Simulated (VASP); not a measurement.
# Si15H2C16 (a cell with a defect) in VASP: notebook

The runs below take Si15H2C16 (a cell with a defect) through single point, with PBE.

Everything below comes from runs of VASP 6.6.1. Logs are shortened: lines on timing, memory, paths and dates and some standing lists are left out, and cuts for length are marked.

## Step 1: The cell of the first run

The cell holds a defect, 33 atoms: a = 6.188 Å, b = 6.188 Å, c = 10.129 Å, α = 90.00°, β = 90.00°, γ = 120.00°.

## Step 2: Single point, PBE

File INCAR:

```
PREC = Accurate
ENCUT = 520
EDIFF = 1E-6
ISMEAR = 0
SIGMA = 0.01
LREAL = Auto
LASPH = T
NELM = 120
ALGO = Normal
ISIF = 2
LWAVE = F
LCHARG = F
GGA = PE
NBANDS = 85
NELECT = 124.0
GGA_COMPAT = F
```

File KPOINTS:

```
Automatic mesh
0
Gamma
  1 1 1
  0.25 0.25 0.25
```

File POSCAR:

```
Si15H2C16
1.0
    6.1879230256      0.0000000581      0.0000000000
   -3.0939615631      5.3588985078      0.0000000000
    0.0000000000      0.0000000000     10.1287833594
Si C H
15 16 2
Direct
    0.3297051190      0.1600449104      0.9381579302
    0.0004958712     -0.0027487202      0.6894449555
   -0.0091990397     -0.0095309791      0.1873140122
    0.3291765599      0.6654899762      0.9382399540
    0.1692356902      0.8378026711      0.4385783735
   -0.0020704086      0.4909503461      0.6875151086
   -0.0098104313      0.5079554390      0.1893995361
    0.8276411914      0.1610932639      0.9368683779
    0.6617051900      0.3267318545      0.4373816599
    0.5000344363     -0.0038084959      0.6886133077
    0.4950483086     -0.0009817271      0.1865712462
    0.8254252692      0.6612836413      0.9389257404
    0.6802649625      0.8518022833      0.4388568565
    0.4868046186      0.4896422543      0.6944370678
    0.5045958487      0.5068839487      0.1889076613
    0.3315938868      0.1585599573      0.7516547292
    0.1601227796      0.3357952025      0.2194819974
    0.0073447999     -0.0017618803      0.5035612696
   -0.0050129398     -0.0037686582     -0.0014317802
    0.3301272952      0.6628218440      0.7512400059
    0.1643953841      0.8374359433      0.2509666323
   -0.0019623175      0.5097476546      0.5013414194
   -0.0046855926      0.4953017042     -0.0008672141
    0.8325409855      0.1598050551      0.7504485992
    0.6588364409      0.3325597329      0.2508800264
    0.5003768834     -0.0005302739      0.5021608089
    0.4968645264     -0.0023069491      0.0015894743
    0.8321785493      0.6578431195      0.7464744843
    0.6619499248      0.8359919719      0.2512626478
    0.5596740364      0.5339676416      0.5148585734
    0.4918142248      0.4953024742     -0.0008621374
    0.1351919079      0.1958944968      0.4768404419
    0.0875093690      0.4186869621      0.4491493739
```

Potentials or basis: VASP PAW PBE potentials, release 64 (Si, C, H).

Command:

```bash
cat potpaw_PBE.64/Si/POTCAR potpaw_PBE.64/C/POTCAR potpaw_PBE.64/H/POTCAR > POTCAR
mpirun -np 1 vasp_std > vasp.out
```

OUTCAR:

```text
PREC = Accurate
   ENCUT = 520
   EDIFF = 1E-6
   ISMEAR = 0
   LREAL = Auto
   LASPH = T
   NELM = 120
   ISIF = 2
   GGA = PE
   NELECT = 124.0

 ion  position               nearest neighbor table
   1  0.330  0.160  0.938-  27 1.88  16 1.89  19 1.90  31 1.90  14 3.04   4 3.06  11 3.06   2 3.08
                             8 3.08  12 3.08  10 3.10  12 3.10   3 3.11   8 3.11   4 3.13  15 3.15
   2  0.000  0.997  0.689-  24 1.88  16 1.88  18 1.88  28 1.91  14 3.03   6 3.06  13 3.07   1 3.08
                             8 3.09   5 3.09  10 3.09  10 3.09  12 3.10   6 3.13
   3  0.991  0.990  0.187-  21 1.87  29 1.88  17 1.88  19 1.91   7 2.98  15 3.00  13 3.04  12 3.07
                            11 3.09  11 3.09   5 3.10   8 3.10   1 3.11
   4  0.329  0.665  0.938-  31 1.89  27 1.89  23 1.89  20 1.89  14 3.05   1 3.06   8 3.08  12 3.08
                            11 3.09  10 3.09   6 3.10  12 3.10  15 3.11   8 3.11   7 3.13   1 3.13
   5  0.169  0.838  0.439-  18 1.85  22 1.87  26 1.89  21 1.90   9 3.04  13 3.07   7 3.08   2 3.09
                            10 3.09  11 3.09   3 3.10  13 3.12   6 3.13
   6  0.998  0.491  0.688-  28 1.88  24 1.89  22 1.89  20 1.89  14 3.03   2 3.06  10 3.07   8 3.08
                             4 3.10   9 3.11  10 3.12   2 3.13   5 3.13  12 3.14
   7  0.990  0.508  0.189-  17 1.86  21 1.87  25 1.88  23 1.93   3 2.98  15 3.00  12 3.06   9 3.07
                            11 3.08   5 3.08  11 3.11   4 3.13
   8  0.828  0.161  0.937-  19 1.89  24 1.89  27 1.89  23 1.90  10 3.07   4 3.08   1 3.08   6 3.08
                            12 3.09   2 3.09  11 3.09  12 3.10   3 3.10   1 3.11   4 3.11
   9  0.662  0.327  0.437-  30 1.86  26 1.87  25 1.89  22 1.92  13 3.00   5 3.04   7 3.07  11 3.09
                            15 3.10  10 3.10   6 3.11
  10  0.500  0.996  0.689-  16 1.88  26 1.89  24 1.89  20 1.90   8 3.07   6 3.07  13 3.07   4 3.09
                             5 3.09   2 3.09   2 3.09  14 3.09  14 3.10   1 3.10   9 3.10   6 3.12
  11  0.495  0.999  0.187-  27 1.87  29 1.89  21 1.89  25 1.90   1 3.06  15 3.08   7 3.08   4 3.09
                             9 3.09   5 3.09   3 3.09   8 3.09   3 3.09   7 3.11  15 3.11  13 3.12
  12  0.825  0.661  0.939-  31 1.89  19 1.89  23 1.90  28 1.95   7 3.06  15 3.06  14 3.07   3 3.07
                             4 3.08   1 3.08   8 3.09   8 3.10   2 3.10   1 3.10   4 3.10   6 3.14
  13  0.680  0.852  0.439-  26 1.87  18 1.87  30 1.88  29 1.90   9 3.00   3 3.04   2 3.07   5 3.07
                            10 3.07  11 3.12   5 3.12  15 3.13
  14  0.487  0.490  0.694-  20 1.86  30 1.86  16 1.87  28 1.92   2 3.03   6 3.03   1 3.04   4 3.05
                            12 3.07  10 3.09  10 3.10
  15  0.505  0.507  0.189-  25 1.87  17 1.87  29 1.87  31 1.92   3 3.00   7 3.00  12 3.06  11 3.08
                             9 3.10   4 3.11  11 3.11  13 3.13   1 3.15
  16  0.332  0.159  0.752-  14 1.87   2 1.88  10 1.88   1 1.89
  17  0.160  0.336  0.219-   7 1.86  15 1.87   3 1.88
  18  0.007  0.998  0.504-  32 1.11   5 1.85  13 1.87   2 1.88
  19  0.995  0.996  0.999-   8 1.89  12 1.89   1 1.90   3 1.91
  20  0.330  0.663  0.751-  14 1.86   6 1.89   4 1.89  10 1.90
  21  0.164  0.837  0.251-   3 1.87   7 1.87  11 1.89   5 1.90
  22  0.998  0.510  0.501-  33 1.10   5 1.87   6 1.89   9 1.92
  23  0.995  0.495  0.999-   4 1.89   8 1.90  12 1.90   7 1.93
  24  0.833  0.160  0.750-   2 1.88   6 1.89   8 1.89  10 1.89
  25  0.659  0.333  0.251-  15 1.87   7 1.88   9 1.89  11 1.90
  26  0.500  0.999  0.502-  13 1.87   9 1.87   5 1.89  10 1.89
  27  0.497  0.998  0.002-  11 1.87   1 1.88   8 1.89   4 1.89
  28  0.832  0.658  0.746-   6 1.88   2 1.91  14 1.92  12 1.95
  29  0.662  0.836  0.251-  15 1.87   3 1.88  11 1.89  13 1.90
  30  0.560  0.534  0.515-  14 1.86   9 1.86  13 1.88
  31  0.492  0.495  0.999-   4 1.89  12 1.89   1 1.90  15 1.92
  32  0.135  0.196  0.477-  18 1.11
  33  0.088  0.419  0.449-  22 1.10

  LATTYP: Found a hexagonal cell.
 ALAT       =     6.1879230256
 C/A-ratio  =     1.6368631797

  Lattice vectors:

 A1 = (   6.1879230256,   0.0000000581,   0.0000000000)
 A2 = (  -3.0939615631,   5.3588985078,   0.0000000000)
 A3 = (   0.0000000000,   0.0000000000,  10.1287833594)

Analysis of symmetry for initial positions (statically):
=====================================================================
 Subroutine PRICEL returns:
 Original cell was already a primitive cell.

 Routine SETGRP: Setting up the symmetry group for a
 hexagonal supercell.

 Subroutine GETGRP returns: Found  1 space group operations
 (whereof  1 operations were pure point group operations)
 out of a pool of 24 trial point group operations.

The static configuration has the point symmetry C_1 .

Analysis of symmetry for dynamics (positions and initial velocities):
=====================================================================
 Subroutine PRICEL returns:
 Original cell was already a primitive cell.

 Routine SETGRP: Setting up the symmetry group for a
 hexagonal supercell.
[... 109 lines left out ...]
     0.000000000  0.000000000  0.098728541     0.000000000  0.000000000  1.000000000

  Length of vectors
     0.186605511  0.186605511  0.098728541

  Shift w.r.t. Gamma in fractional coordinates (k-lattice)
     0.250000000  0.250000000  0.250000000

 Subroutine IBZKPT returns following result:
 ===========================================

 Found      6 irreducible k-points:

 Following reciprocal coordinates:
            Coordinates               Weight
  0.250000  0.250000  0.250000      2.000000
 -0.250000  0.500000  0.250000      2.000000
  0.500000  0.250000  0.250000      2.000000
 -0.250000 -0.250000  0.250000      2.000000
  0.250000  0.500000  0.250000      2.000000
  0.500000 -0.250000  0.250000      2.000000
   k-points           NKPTS =      6   k-points in BZ     NKDIM =      6   number of bands    NBANDS=     85
   number of dos      NEDOS =    301   number of ions     NIONS =     33
   total plane-waves  NPLWV = 184320
   dimension x,y,z NGX =    48 NGY =   48 NGZ =   80
   dimension x,y,z NGXF=    96 NGYF=   96 NGZF=  160
   ions per type =              15  16   2
   NGX,Y,Z   is equivalent  to a cutoff of  12.90, 12.90, 13.13 a.u.
   NGXF,Y,Z  is equivalent  to a cutoff of  25.79, 25.79, 26.26 a.u.
 SYSTEM =  unknown system
   PREC   = accura    normal or accurate (medium, high low for compatibility)
   ISTART =      0    job   : 0-new  1-cont  2-samecut
   ICHARG =      2    charge: 1-file 2-atom 10-const
   ISPIN  =      1    spin polarized calculation?
   LNONCOLLINEAR =      F non collinear calculations
   LSORBIT =      F    spin-orbit coupling
   LASPH  =      T    aspherical Exc in radial PAW
   ENCUT  =  520.0 eV  38.22 Ry    6.18 a.u.  11.51 11.51 18.83*2*pi/ulx,y,z
   NELM   =    120;   NELMIN=  2; NELMDL= -5     # of ELM steps
   EDIFF  = 0.1E-05   stopping-criterion for ELM
   LREAL  =      T    real-space projection
   EDIFFG = 0.1E-04   stopping-criterion for IOM
   NSW    =      0    number of steps for IOM
   IBRION =     -1    ionic relax: 0-MD 1-quasi-New 2-CG
   NFREE  =      0    steps in history (QN), initial steepest desc. (CG)
   ISIF   =      2    stress and relaxation
   ISYM   =      2    0-nonsym 1-usesym 2-fastsym
   POTIM  = 0.5000    time-step for ionic-motion
   TEBEG  =    0.0;   TEEND  =   0.0 temperature during run
   PSTRESS=    0.0 pullay stress
   NELECT =     124.0000    total number of electrons
   NUPDOWN=      -1.0000    fix difference up-down
   EMIN   =  10.00;   EMAX   =-10.00  energy-range for DOS
   EFERMI =   0.00;   METHOD = LEGACY
   ISMEAR =     0;   SIGMA  =   0.01  broadening in eV -4-tet -1-fermi 0-gaus
   EFERMI_NEDOS =   21; number of points for ismear=-14 and -15
   IALGO  =     38    algorithm
   IMIX   =      4    mixing-type and parameters
     AMIX     =   0.40;   BMIX     =  1.00
     AMIX_MAG =   1.60;   BMIX_MAG =  1.00
  volume/ion in A,a.u.               =      10.18        68.68
  Fermi-wavevector in a.u.,A,eV,Ry     =   1.174418  2.219329 18.765950  1.379258
  Thomas-Fermi vector in A             =   2.310816
   LORBIT       =      0    0 simple, 1 ext, 2 COOP (PROOUT), +10 PAW based schemes
   GGA     = PE    functional components
   LHFCALC =     F    Hartree Fock is set to
   AEXX    =    0.0000 exact exchange contribution
   IVDW    =     0    specifies the selected vdW correction
   LEPSILON=     F    determine dielectric tensor
   LRPA    =     F    only Hartree local field effects (RPA)
 non-spin polarized calculation
 Gauss-broadening in eV      SIGMA  =   0.01
  energy-cutoff  :      520.00
  volume of cell :      335.88
 maximum number of plane-waves:      9024
 NGX is ok and might be reduce to    48

 number of electron     124.0000002 magnetization

 Free energy of the ion-electron system (eV)
  ---------------------------------------------------
  ext. energy  EPLUGINS =         0.00000000
  ---------------------------------------------------
  free energy    TOTEN  =      -257.88564141 eV

  energy without entropy =     -257.88564141  energy(sigma->0) =     -257.88564141

 E-fermi :   6.7595     XC(G=0): -11.0782

 val. band max:        6.6503821113   @ k =   0.5000   0.2500   0.2500
 cond. band min:       7.0742454440   @ k =   0.5000   0.2500   0.2500
 fundamental gap:      0.4238633327
 Fermi energy:         6.7594908036

 k-point     1 :       0.2500    0.2500    0.2500
  band No.  band energies     occupation
      1      -7.0006      2.00000
      2      -6.4426      2.00000
      3      -6.0658      2.00000
      4      -5.9406      2.00000
      5      -5.5277      2.00000
      6      -5.3756      2.00000
[... 451 lines left out ...]
     73      13.0059      0.00000
     74      13.1477      0.00000
 [bands above 74 left out]

------------------------ aborting loop because EDIFF is reached ----------------------------------------

  FORCE on cell =-STRESS in cart. coord.  units (eV):
  Direction    XX          YY          ZZ          XY          YZ          ZX
  --------------------------------------------------------------------------------------
  -------------------------------------------------------------------------------------
  Total      -18.0076414    -19.1449100    -16.3825131     -2.3803846     -0.8148659     -1.1238236
  in kB      -85.8993142    -91.3242665    -78.1471939    -11.3548130     -3.8870402     -5.3608172
  external PRESSURE =     -85.1235915 kB  Pullay stress =       0.0000000 kB

 VOLUME and BASIS-vectors are now :
 -----------------------------------------------------------------------------
  energy-cutoff  :      520.00
  volume of cell :      335.88
      direct lattice vectors                 reciprocal lattice vectors
     6.187923026  0.000000058  0.000000000     0.161605112  0.093302757  0.000000000
    -3.093961563  5.358898508  0.000000000    -0.000000002  0.186605511  0.000000000
     0.000000000  0.000000000 10.128783359     0.000000000  0.000000000  0.098728541

 POSITION                                       TOTAL-FORCE (eV/Angst)
 -----------------------------------------------------------------------------------
      1.54502      0.85766      9.50240        -0.084699      0.083344      0.036264
     -3.08239      5.34417      6.98324         0.045982     -0.273940      0.026249
      3.06653      5.30782      1.89726        -0.071183      0.088353      0.048408
     -0.02208      3.56629      9.50323        -0.071570      0.051116     -0.036938
     -1.54491      4.48970      4.44227         0.120715     -0.349426      0.034570
      4.65613      2.63095      6.96369         0.165204      0.012087     -0.089789
[... 25 lines left out ...]
      0.23047      1.04978      4.82981        -0.197397      0.071927     -0.197810
     -0.75390      2.24370      4.54934         0.206995     -0.094064      0.021917
 -----------------------------------------------------------------------------------
    total drift:                                0.048256      0.047301     -0.047602

  FREE ENERGIE OF THE ION-ELECTRON SYSTEM (eV)
  ---------------------------------------------------
  free  energy   TOTEN  =      -257.8856414130 eV

  energy  without entropy=     -257.8856414130  energy(sigma->0) =     -257.88564141
```

Wall time 5.7 min (1 thread of Intel Xeon (Emerald Rapids), shared host); peak memory 0.47 GiB.

Results:

```
Free energy   : -257.8856 eV
Largest force : 0.494 eV/Å
```

Forces in eV/Å, atoms in the order of the input:
```
Si  -0.085  0.083  0.036
Si   0.046 -0.274  0.026
Si  -0.071  0.088  0.048
Si  -0.072  0.051 -0.037
Si   0.121 -0.349  0.035
Si   0.165  0.012 -0.090
Si  -0.149 -0.021 -0.046
Si  -0.095  0.078  0.080
Si   0.259  0.137  0.080
Si   0.051 -0.086  0.035
Si  -0.090  0.138 -0.011
Si  -0.002 -0.071 -0.208
Si  -0.295 -0.152 -0.244
Si   0.200  0.116  0.010
Si  -0.029 -0.058 -0.059
C   -0.142  0.063 -0.020
C    0.157 -0.129 -0.070
C    0.184  0.135  0.234
C    0.091  0.045 -0.025
C   -0.193  0.101 -0.002
C    0.173 -0.102 -0.053
C   -0.185  0.100 -0.019
C    0.043 -0.018 -0.014
C   -0.181  0.098 -0.038
C    0.149 -0.072 -0.010
C   -0.015  0.149  0.032
C    0.062 -0.105 -0.050
C   -0.301  0.301  0.251
C    0.172 -0.033  0.121
C   -0.008 -0.127 -0.015
C    0.030 -0.072  0.199
H   -0.197  0.072 -0.198
H    0.207 -0.094  0.022
```

Caveat: the k points lie up to 0.59 Å⁻¹ apart; the cell carries a net charge on a neutralising background, which shifts energy and pressure; the cell is charged against a uniform background, so pressure and absolute levels hang on convention.

[end of part 1 of 2]
